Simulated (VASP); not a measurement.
# InAgTe2 (I-42d) in VASP: settings compared

The runs below take InAgTe2 through relaxation of cell and atoms, single point, with PBE, r2SCAN.

Program: VASP 6.6.1. These are calculated values, not measurements. Logs are shortened: lines on timing, memory, paths and dates and some standing lists are left out, and cuts for length are marked.

## 1. The cell of the first run

Symmetry: I-42d, No. 122, tetragonal system. The conventional cell has a = 6.450 Å, b = 6.450 Å, c = 12.900 Å, α = 90.00°, β = 90.00°, γ = 90.00°. Ag (site symmetry -4) has 4 Te at 2.79 Å within 3.7 Å. Te (site symmetry 2) has 2 Ag at 2.79 Å and 2 In at 2.79 Å within 3.7 Å. In (site symmetry -4) has 4 Te at 2.79 Å within 3.7 Å.

## 2. Relaxation of cell and atoms, PBE

Input file INCAR:

```
SYSTEM = InAgTe2
PREC = Accurate ; ENCUT = 500
EDIFF = 1E-7 ; ISMEAR = -1
SIGMA = 0.02 ; LREAL = .FALSE.
LASPH = .TRUE. ; NELM = 120
ALGO = Normal ; ISIF = 3
LWAVE = .FALSE. ; LCHARG = .FALSE.
GGA = PE ; IBRION = 2
NSW = 80 ; EDIFFG = -0.005
GGA_COMPAT = .FALSE. ; NELMIN = 4
```

Input file KPOINTS:

```
Automatic mesh
0
G
  6 6 6
  0 0 0
```

Input file POSCAR:

```
InAgTe2
1.0
   -3.2250208687      3.2250208687      6.4500417373
    3.2250208687     -3.2250208687      6.4500417373
    3.2250208687      3.2250208687     -6.4500417373
Ag Te In
2 4 2
Direct
    0.0000000000      0.0000000000      0.0000000000
    0.7500000000      0.2500000000      0.5000000000
    0.3750000000      0.3750000000      0.5000000000
    0.1250000000      0.6250000000      0.0000000000
    0.8750000000      0.8750000000      0.5000000000
    0.6250000000      0.1250000000      0.0000000000
    0.5000000000      0.5000000000      0.0000000000
    0.2500000000      0.7500000000      0.5000000000
```

Potentials or basis: VASP PAW PBE potentials, release 64 (Ag, Te, In_d).

Started as:

```
cat potpaw_PBE.64/Ag/POTCAR potpaw_PBE.64/Te/POTCAR potpaw_PBE.64/In_d/POTCAR > POTCAR
mpirun -np 1 vasp_std > vasp.out
```

OUTCAR:

```text
SYSTEM = InAgTe2
   PREC = Accurate
   ENCUT = 500
   EDIFF = 1E-7
   ISMEAR = -1
   LREAL = .FALSE.
   LASPH = .TRUE.
   NELM = 120
   ISIF = 3
   GGA = PE
   IBRION = 2
   NSW = 80
   EDIFFG = -0.005
   NELMIN = 4

 ion  position               nearest neighbor table
   1  0.000  0.000  0.000-   3 2.79   4 2.79   6 2.79   5 2.79
   2  0.750  0.250  0.500-   3 2.79   4 2.79   5 2.79   6 2.79
   3  0.375  0.375  0.500-   2 2.79   7 2.79   8 2.79   1 2.79
   4  0.125  0.625  0.000-   1 2.79   7 2.79   8 2.79   2 2.79
   5  0.875  0.875  0.500-   1 2.79   2 2.79   8 2.79   7 2.79
   6  0.625  0.125  0.000-   1 2.79   2 2.79   7 2.79   8 2.79
   7  0.500  0.500  0.000-   4 2.79   5 2.79   6 2.79   3 2.79
   8  0.250  0.750  0.500-   3 2.79   5 2.79   6 2.79   4 2.79

  LATTYP: Found a body centered tetragonal cell.
 ALAT       =     6.4500417374
 C/A-ratio  =     2.0000000000

  Lattice vectors:

 A1 = (  -3.2250208687,   3.2250208687,   6.4500417373)
 A2 = (   3.2250208687,  -3.2250208687,   6.4500417373)
 A3 = (   3.2250208687,   3.2250208687,  -6.4500417373)

Analysis of symmetry for initial positions (statically):
=====================================================================
 Subroutine PRICEL returns:
 Original cell was already a primitive cell.

 Routine SETGRP: Setting up the symmetry group for a
 body centered tetragonal supercell.

 Subroutine GETGRP returns: Found  8 space group operations
 (whereof  4 operations were pure point group operations)
 out of a pool of 16 trial point group operations.

The static configuration has the point symmetry S_4 .
 The point group associated with its full space group is D_2d.

Analysis of symmetry for dynamics (positions and initial velocities):
=====================================================================
 Subroutine PRICEL returns:
 Original cell was already a primitive cell.

 Routine SETGRP: Setting up the symmetry group for a
 body centered tetragonal supercell.

 Subroutine GETGRP returns: Found  8 space group operations
 (whereof  4 operations were pure point group operations)
 out of a pool of 16 trial point group operations.

The dynamic configuration has the point symmetry S_4 .
 The point group associated with its full space group is D_2d.

 Subroutine INISYM returns: Found  8 space group operations
 (whereof  4 operations are pure point group operations),
 and found     1 'primitive' translations

----------------------------------------------------------------------------------------

                                     Primitive cell

  volume of cell :     268.3413

  direct lattice vectors                    reciprocal lattice vectors
    -3.225020869  3.225020869  6.450041737     0.000000000  0.155037756  0.077518878
     3.225020869 -3.225020869  6.450041737     0.155037756  0.000000000  0.077518878
     3.225020869  3.225020869 -6.450041737     0.155037756  0.155037756  0.000000000

  length of vectors
     7.899655538  7.899655538  7.899655538     0.173337481  0.173337481  0.219256498

  position of ions in fractional coordinates (direct lattice)
     0.000000000  0.000000000  0.000000000
     0.750000000  0.250000000  0.500000000
     0.375000000  0.375000000  0.500000000
     0.125000000  0.625000000  0.000000000
     0.875000000  0.875000000  0.500000000
     0.625000000  0.125000000  0.000000000
     0.500000000  0.500000000  0.000000000
     0.250000000  0.750000000  0.500000000

  ion indices of the primitive-cell ions
   primitive index   ion index
                 1           1
                 2           2
                 3           3
                 4           4
                 5           5
                 6           6
                 7           7
                 8           8

----------------------------------------------------------------------------------------

 KPOINTS: Automatic mesh

Automatic generation of k-mesh.
 Grid dimensions read from file:
 generate k-points for:    6    6    6

 Generating k-lattice:

  Cartesian coordinates                     Fractional coordinates (reciprocal lattice)
     0.000000000  0.025839626  0.012919813     0.166666667 -0.000000000  0.000000000
     0.025839626  0.000000000  0.012919813    -0.000000000  0.166666667  0.000000000
     0.025839626  0.025839626  0.000000000     0.000000000  0.000000000  0.166666667

  Length of vectors
     0.028889580  0.028889580  0.036542750

  Shift w.r.t. Gamma in fractional coordinates (k-lattice)
     0.000000000  0.000000000  0.000000000

 Subroutine IBZKPT returns following result:
 ===========================================

 Found     30 irreducible k-points:

 Following reciprocal coordinates:
            Coordinates               Weight
  0.000000  0.000000  0.000000      1.000000
  0.166667  0.000000  0.000000      8.000000
  0.333333 -0.000000  0.000000      8.000000
  0.500000 -0.000000  0.000000      4.000000
  0.166667  0.166667 -0.000000      8.000000
  0.333333  0.166667  0.000000     16.000000
[... 16 lines left out ...]
 -0.333333 -0.333333  0.166667      8.000000
 -0.166667 -0.333333  0.166667      8.000000
 [... further k-points ...]
   k-points           NKPTS =     30   k-points in BZ     NKDIM =     30   number of bands    NBANDS=     43
   number of dos      NEDOS =    301   number of ions     NIONS =      8
   total plane-waves  NPLWV = 216000
   dimension x,y,z NGX =    60 NGY =   60 NGZ =   60
   dimension x,y,z NGXF=   120 NGYF=  120 NGZF=  120
   ions per type =               2   4   2
   NGX,Y,Z   is equivalent  to a cutoff of  12.63, 12.63, 12.63 a.u.
   NGXF,Y,Z  is equivalent  to a cutoff of  25.25, 25.25, 25.25 a.u.
 SYSTEM =  InAgTe2
   PREC   = accura    normal or accurate (medium, high low for compatibility)
   ISTART =      0    job   : 0-new  1-cont  2-samecut
   ICHARG =      2    charge: 1-file 2-atom 10-const
   ISPIN  =      1    spin polarized calculation?
   LNONCOLLINEAR =      F non collinear calculations
   LSORBIT =      F    spin-orbit coupling
   LASPH  =      T    aspherical Exc in radial PAW
   ENCUT  =  500.0 eV  36.75 Ry    6.06 a.u.  14.40 14.40 14.40*2*pi/ulx,y,z
   NELM   =    120;   NELMIN=  4; NELMDL= -5     # of ELM steps
   EDIFF  = 0.1E-06   stopping-criterion for ELM
   LREAL  =      F    real-space projection
   EDIFFG = -.5E-02   stopping-criterion for IOM
   NSW    =     80    number of steps for IOM
   IBRION =      2    ionic relax: 0-MD 1-quasi-New 2-CG
   NFREE  =      1    steps in history (QN), initial steepest desc. (CG)
   ISIF   =      3    stress and relaxation
   ISYM   =      2    0-nonsym 1-usesym 2-fastsym
   POTIM  = 0.5000    time-step for ionic-motion
   TEBEG  =    0.0;   TEEND  =   0.0 temperature during run
   PSTRESS=    0.0 pullay stress
   NELECT =      72.0000    total number of electrons
   NUPDOWN=      -1.0000    fix difference up-down
   EMIN   =  10.00;   EMAX   =-10.00  energy-range for DOS
   EFERMI =   0.00;   METHOD = LEGACY
   ISMEAR =    -1;   SIGMA  =   0.02  broadening in eV -4-tet -1-fermi 0-gaus
   EFERMI_NEDOS =   21; number of points for ismear=-14 and -15
   IALGO  =     38    algorithm
   IMIX   =      4    mixing-type and parameters
     AMIX     =   0.40;   BMIX     =  1.00
     AMIX_MAG =   1.60;   BMIX_MAG =  1.00
  volume/ion in A,a.u.               =      33.54       226.36
  Fermi-wavevector in a.u.,A,eV,Ry     =   1.055901  1.995363 15.169497  1.114927
  Thomas-Fermi vector in A             =   2.191116
   LORBIT       =      0    0 simple, 1 ext, 2 COOP (PROOUT), +10 PAW based schemes
   GGA     = PE    functional components
   LHFCALC =     F    Hartree Fock is set to
   AEXX    =    0.0000 exact exchange contribution
   IVDW    =     0    specifies the selected vdW correction
   LEPSILON=     F    determine dielectric tensor
   LRPA    =     F    only Hartree local field effects (RPA)
 conjugate gradient relaxation of ions
 non-spin polarized calculation
  energy-cutoff  :      500.00
  volume of cell :      268.34
 maximum number of plane-waves:      6880
 NGX is ok and might be reduce to    60

--------------------------------------- Ionic step        1  -------------------------------------------

 number of electron      72.0000009 magnetization

 Free energy of the ion-electron system (eV)
  ---------------------------------------------------
  ext. energy  EPLUGINS =         0.00000000
  ---------------------------------------------------
  free energy    TOTEN  =       -25.36723399 eV

  energy without entropy =      -25.36722748  energy(sigma->0) =      -25.36723073

------------------------ aborting loop because EDIFF is reached ----------------------------------------

  FORCE on cell =-STRESS in cart. coord.  units (eV):
  Direction    XX          YY          ZZ          XY          YZ          ZX
  --------------------------------------------------------------------------------------
  -------------------------------------------------------------------------------------
  Total        3.4579312      3.4579312      2.9538406      0.0000000      0.0000000      0.0000000
  in kB       20.6461633     20.6461633     17.6364050      0.0000000      0.0000000      0.0000000
  external PRESSURE =      19.6429105 kB  Pullay stress =       0.0000000 kB
[... 237 lines left out ...]
  energy  without entropy=      -25.4618607067  energy(sigma->0) =      -25.46196616

--------------------------------------- Ionic step        7  -------------------------------------------

 number of electron      72.0000000 magnetization

 Free energy of the ion-electron system (eV)
  ---------------------------------------------------
  ext. energy  EPLUGINS =         0.00000000
  ---------------------------------------------------
  free energy    TOTEN  =       -25.46207693 eV

  energy without entropy =      -25.46185909  energy(sigma->0) =      -25.46196801

 E-fermi :   4.0189     XC(G=0):  -8.4794

 val. band max:        3.9919705730   @ k =   0.0000   0.0000   0.0000
 cond. band min:       4.0435071897   @ k =   0.0000   0.0000   0.0000
 fundamental gap:      0.0515366168
 Fermi energy:         4.0188603379

 k-point     1 :       0.0000    0.0000    0.0000
  band No.  band energies     occupation
      1     -10.7032      2.00000
      2     -10.6988      2.00000
      3     -10.6988      2.00000
      4     -10.6470      2.00000
      5     -10.6338      2.00000
      6     -10.6338      2.00000
[... 1093 lines left out ...]
     42       7.3329      0.00000
     43       7.7822      0.00000

 [... further k-points ...]

------------------------ aborting loop because EDIFF is reached ----------------------------------------

  FORCE on cell =-STRESS in cart. coord.  units (eV):
  Direction    XX          YY          ZZ          XY          YZ          ZX
  --------------------------------------------------------------------------------------
  -------------------------------------------------------------------------------------
  Total       -0.0218111     -0.0218111     -0.0340829      0.0000000      0.0000000      0.0000000
  in kB       -0.1246366     -0.1246366     -0.1947621      0.0000000      0.0000000      0.0000000
  external PRESSURE =      -0.1480117 kB  Pullay stress =       0.0000000 kB
[... 23 lines left out ...]
  FREE ENERGIE OF THE ION-ELECTRON SYSTEM (eV)
  ---------------------------------------------------
  free  energy   TOTEN  =       -25.4620769316 eV

  energy  without entropy=      -25.4618590925  energy(sigma->0) =      -25.46196801

 reached required accuracy - stopping structural energy minimisation
```

Run time: 30 min. Hardware: 1 thread of Intel Xeon 6975P-C (Granite Rapids), shared host; peak memory 0.75 GiB.

What came out:

* Free energy: -25.4621 eV
* Relaxed volume: 35.05 Å³/atom
* Relaxed cell: a = 7.989 Å, b = 7.989 Å, c = 7.989 Å, α = 131.47°, β = 131.47°, γ = 71.07°
* Space group after relaxing (to 0.1 Å): I-42d (No. 122)
* Energy gained by relaxing: 11.9 meV/atom
* Ionic steps: 7
* Pressure after relaxing: 0.0 GPa
* Band gap on the k mesh: 0.05 eV

Step by step:
```
step  energy change (eV)  largest force (eV/Å)  pressure (GPa)  volume (Å³)
   1              0.0000                0.3277            1.96       268.34
   2             -0.0825                0.1104           -0.48       284.63
   3             -0.0863                0.1455           -0.09       281.63
   4             -0.0905                0.1041           -0.06       281.19
   5             -0.0948                0.0006            0.02       280.09
   6             -0.0948                0.0023            0.02       280.12
   7             -0.0948                0.0004           -0.01       280.38
```

Final structure:
```
Ag Te In
1.0
    -3.28355    3.28355    6.50124
     3.28355   -3.28355    6.50124
     3.28355    3.28355   -6.50124
Ag Te In
2 4 2
Cartesian
  0.0000 0.0000 0.0000
  0.0000 3.2835 3.2506
  1.6040 1.6418 1.6253
  4.9253 1.6040 -1.6253
  1.6796 1.6418 8.1266
  -1.6418 1.6796 4.8759
  0.0000 0.0000 6.5012
  3.2835 0.0000 3.2506
```

Caveat: semilocal functionals underestimate gaps, and a narrow one can read as zero; spin-orbit coupling is left out, which moves the levels of the heavy elements.

## 3. Single point, PBE

This run uses another cell than the first one, of 35.07 Å³/atom.

Input file INCAR:

```
PREC = Accurate ; ENCUT = 500
EDIFF = 1E-6 ; ISMEAR = -1
SIGMA = 0.02 ; LREAL = False
LASPH = True ; NELM = 120
ALGO = Normal ; ISIF = 2
LWAVE = False ; LCHARG = False
GGA = PE ; NBANDS = 46
GGA_COMPAT = False
```

Input file KPOINTS:

```
Automatic mesh
0
Gamma
  6 6 6
```

Input file POSCAR:

```
InAgTe2
1.0
   -3.2826936512      3.2826936512      6.5089015155
    3.2826936512     -3.2826936512      6.5089015155
    3.2826936512      3.2826936512     -6.5089015155
Ag Te In
2 4 2
Direct
    0.0000000000      0.0000000000      0.0000000000
    0.7500000000      0.2500000000      0.5000000000
    0.3750000000      0.3693298450      0.4943298450
    0.1193298450      0.6250000000     -0.0056701550
    0.8750000000      0.8806701550      0.5056701550
    0.6306701550      0.1250000000      0.0056701550
    0.5000000000      0.5000000000      0.0000000000
    0.2500000000      0.7500000000      0.5000000000
```

Potentials or basis: VASP PAW PBE potentials, release 64 (Ag, Te, In_d).

Started as:

```
cat potpaw_PBE.64/Ag/POTCAR potpaw_PBE.64/Te/POTCAR potpaw_PBE.64/In_d/POTCAR > POTCAR
mpirun -np 1 vasp_std > vasp.out
```

It took 15 min on 1 thread of Oxide Virtual Turin-like, shared host; peak memory 0.63 GiB.

The run converged. Its results:

```yaml
Free_energy: -25.4632 eV
Pressure: 0.0 GPa
Largest_force: 0.003 eV/Å
Band_gap_on_the_k_mesh: 0.05 eV
```

Forces in eV/Å, atoms in the order of the input:
```
Ag   0.000  0.000  0.000
Ag   0.000  0.000  0.000
Te  -0.003  0.000  0.000
Te   0.000 -0.003  0.000
Te   0.003  0.000  0.000
Te   0.000  0.003  0.000
In   0.000  0.000  0.000
In   0.000  0.000  0.000
```

Levels at points of the mesh, in eV from the valence-band top:
```csv
k point,band 33,band 34,band 35,band 36,band 37,band 38,band 39,band 40
"(0.00, 0.00, 0.00)",-1.79,-0.07,-0.07,0.00,0.05,1.89,2.18,3.48
"(0.50, 0.00, 0.00)",-1.52,-1.18,-1.12,-0.56,1.67,2.02,2.95,3.51
"(0.50, 0.50, 0.00)",-0.85,-0.85,-0.49,-0.49,0.90,0.90,2.87,2.87
"(0.50, 0.50, 0.50)",-1.20,-1.20,-0.89,-0.89,1.51,1.51,2.16,2.16
```

Caveat: semilocal functionals underestimate gaps, and a narrow one can read as zero; spin-orbit coupling is left out, which moves the levels of the heavy elements.

## 4. Single point, r2SCAN

This run uses another cell than the first one, of 34.09 Å³/atom.

Input file POSCAR:

```
InAgTe2
1.0
   -3.2572129470      3.2572129470      6.4257052227
    3.2572129470     -3.2572129470      6.4257052227
    3.2572129470      3.2572129470     -6.4257052227
Ag Te In
2 4 2
Direct
    0.0000000000      0.0000000000      0.0000000000
    0.7500000000      0.2500000000      0.5000000000
    0.3750000000      0.3719465326      0.4969465326
    0.1219465326      0.6250000000     -0.0030534674
    0.8750000000      0.8780534674      0.5030534674
    0.6280534674      0.1250000000      0.0030534674
    0.5000000000      0.5000000000      0.0000000000
    0.2500000000      0.7500000000      0.5000000000
```

Input file INCAR.step1:

```
SYSTEM = InAgTe2
ALGO = Normal
EDIFF = 1E-5
ENCUT = 550
GGA = PE
GGA_COMPAT = .False.
ISMEAR = -1
LASPH = .True.
LCHARG = .False.
LREAL = .False.
LWAVE = .True.
NBANDS = 46
NELM = 120
PREC = Accurate
SIGMA = 0.02
```

Input file INCAR.step2:

```
SYSTEM = InAgTe2
ALGO = Normal
EDIFF = 1E-6
ENCUT = 550
GGA_COMPAT = .False.
ISIF = 2
ISMEAR = -1
ISTART = 1
LASPH = .True.
LCHARG = .False.
LMIXTAU = .True.
LREAL = .False.
LWAVE = .False.
METAGGA = R2SCAN
NBANDS = 46
NELM = 120
PREC = Accurate
SIGMA = 0.02
```

Input file KPOINTS:

```
k-points
0
Gamma
  6 6 6
  0 0 0
```

Started as:

```
cat potpaw_PBE.64/Ag/POTCAR potpaw_PBE.64/Te/POTCAR potpaw_PBE.64/In_d/POTCAR > POTCAR
cp INCAR.step1 INCAR
mpirun -np 1 vasp_std > vasp.out
cp INCAR.step2 INCAR
mpirun -np 1 vasp_std > vasp.out
```

Wall time 85 min (1 thread of Oxide Virtual Turin-like, shared host); peak memory 0.74 GiB.

Results (log left out):

- Free energy: -192.5394 eV
- Pressure: 0.0 GPa
- Largest force: 0.021 eV/Å
- Band gap on the k mesh: 0.54 eV

Forces in eV/Å, atoms in the order of the input:
```
Ag   0.000  0.000  0.000
Ag   0.000  0.000  0.000
Te  -0.021  0.000  0.000
Te   0.000 -0.021  0.000
Te   0.021  0.000  0.000
Te   0.000  0.021  0.000
In   0.000  0.000  0.000
In   0.000  0.000  0.000
```

Levels at points of the mesh, in eV from the valence-band top:
```
           k point  band 33  band 34  band 35  band 36  band 37  band 38  band 39  band 40
(0.00, 0.00, 0.00)    -1.91    -0.09    -0.09     0.00     0.54     2.21     2.37     3.83
(0.50, 0.00, 0.00)    -1.63    -1.24    -1.21    -0.58     2.05     2.42     3.28     3.92
(0.50, 0.50, 0.00)    -0.90    -0.90    -0.52    -0.52     1.28     1.28     3.27     3.27
(0.50, 0.50, 0.50)    -1.29    -1.29    -0.96    -0.96     1.82     1.82     2.37     2.37
```

Caveat: semilocal functionals underestimate gaps, and a narrow one can read as zero; the PAW data sets were made with another functional, which shifts forces and pressure a little; spin-orbit coupling is left out, which moves the levels of the heavy elements.

## 5. Overview

| task | level | cell | cutoff (eV) | gap on the mesh (eV) | pressure (GPa) |
| --- | --- | --- | --- | --- | --- |
| relaxation of cell and atoms | PBE | relaxed from a = 7.900 Å, angles 131.8, 131.8, 70.5°, 8 atoms, atomic positions A | 500 | 0.05 | 0.0 |
| single point | PBE | a = 7.995 Å, angles 131.5, 131.5, 71.0°, 8 atoms, atomic positions B | 500 | 0.05 | 0.0 |
| single point | r2SCAN | a = 7.906 Å, angles 131.3, 131.3, 71.3°, 8 atoms, atomic positions C | 550 | 0.54 | 0.0 |

Alike in all rows: potentials or basis VASP PAW PBE potentials, release 64 (Ag, Te, In_d); no spin polarisation; k mesh 6 × 6 × 6; smearing fermi-dirac 0.02 eV.

Caveats: semilocal functionals underestimate gaps, and a narrow one can read as zero; spin-orbit coupling is left out, which moves the levels of the heavy elements; the PAW data sets were made with another functional, which shifts forces and pressure a little (at least some runs).

Total energies depend on the potentials used, so only differences within one code and one set of settings carry meaning.
